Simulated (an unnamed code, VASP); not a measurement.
# Zn4SiN in VASP and in the unnamed code

Contents of INCAR:

```
SYSTEM = Zn4SiN
PREC = Accurate
ENCUT = 520
EDIFF = 1E-6
ISMEAR = 0
SIGMA = 0.1
LREAL = .False.
LASPH = .True.
NELM = 150
ALGO = Fast
ISIF = 2
LWAVE = .False.
LCHARG = .True.
ISPIN = 2
MAGMOM = 0 0 0 0 0 1
LORBIT = 11
GGA = PE
LELF = .True.
LVHAR = .True.
NBANDS = 42
```

File KPOINTS:

```
regular mesh
0
Gamma
  4 4 4
  0 0 0
```

File POSCAR:

```
Zn4SiN
1.0
    3.9144153114      0.0000000000      0.0000000000
    0.0000000000      3.9144153114      0.0000000000
    0.0000000000      0.0000000000      5.8039311519
Zn Si N
4 1 1
Direct
    0.5000000000      0.0000000000      0.7716135882
    0.0000000000      0.5000000000      0.2283864118
    0.5000000000      0.0000000000      0.2283864118
    0.0000000000      0.5000000000      0.7716135882
    0.5000000000      0.5000000000      0.5000000000
    0.0000000000      0.0000000000      0.0000000000
```

Input for the unnamed code:

```yaml
crystal:
  lattice:
    - [3.9144153114, 0.0, 0.0]
    - [0.0, 3.9144153114, 0.0]
    - [0.0, 0.0, 5.8039311519]
  atoms:
    - { symbol: Zn, position: [0.5, 0.0, 0.7716135882] }
    - { symbol: Zn, position: [0.0, 0.5, 0.2283864118] }
    - { symbol: Zn, position: [0.5, 0.0, 0.2283864118] }
    - { symbol: Zn, position: [0.0, 0.5, 0.7716135882] }
    - { symbol: Si, position: [0.5, 0.5, 0.5] }
    - { symbol: "N", position: [0.0, 0.0, 0.0], spin: 1.0 }
basis:
  ecutwfc: 420
kpoints:
  mp_grid: { grid: [4, 4, 4] }
hamiltonian:
  xc: pbe
scf:
  occupations: { method: gaussian, width: 0.1 }
  lower_state_search: "off"
output:
  forces: true
  stress: true
  eigenvalues: true
  populations: true
magnetization:
  spin_polarized: true
```

Change from the starting cell: species swapped into the Na4SeS type (P4/mmm, No. 123).

Alike in both runs: task single point; functional PBE; k mesh 4 × 4 × 4; occupations gaussian, width 0.1 eV; collinear spin.

|  | VASP | unnamed code |
| --- | --- | --- |
| version | VASP 6.6.1 | unnamed code |
| potentials or method | VASP PAW PBE potentials, release 64 (Zn, Si, N) | scalar-relativistic, plane waves, PAW |
| plane-wave cutoff (eV) | 520 | 420 |
| valence electrons in the cell | 57 | 57 |

|  | VASP | unnamed code | unnamed code less VASP |
| --- | --- | --- | --- |
| gap on the k mesh at the Fermi level (eV) | none | none | - |
| pressure (GPa) | 0.4 | 0.1 | -0.28 |
| traceless stress, the component that is largest in VASP (GPa) | -0.26 | -0.24 | +0.017 |
| rms of the force components (eV/Å) | 0.007 | 0.002 | -0.0051 |
| net moment per atom (μB) | 0.00 | 0.00 | 0.000 |

Atom by atom the forces differ by 0.005 eV/Å (rms over components). A gap of «none» marks a metal or a gap that the smearing closes. The unnamed code's warnings: seeded moment not kept.

The k mesh is coarse, so the values compare programs but aren't converged.

Time and hardware:

- unnamed code: 7.2 s of wall time on 1 thread of an Intel Xeon 6975P-C (Granite Rapids), started by `dft run input.yaml --threads 1 --pin off --max-ram 2560MiB --backend cpu --events-out ev --progress --plain --runs-dir out`.

Each run was timed once on a host shared with other jobs, which can slow it. A run may also have computed things that aren't shown. The unnamed code was a development build. These times show the scale of the cost.
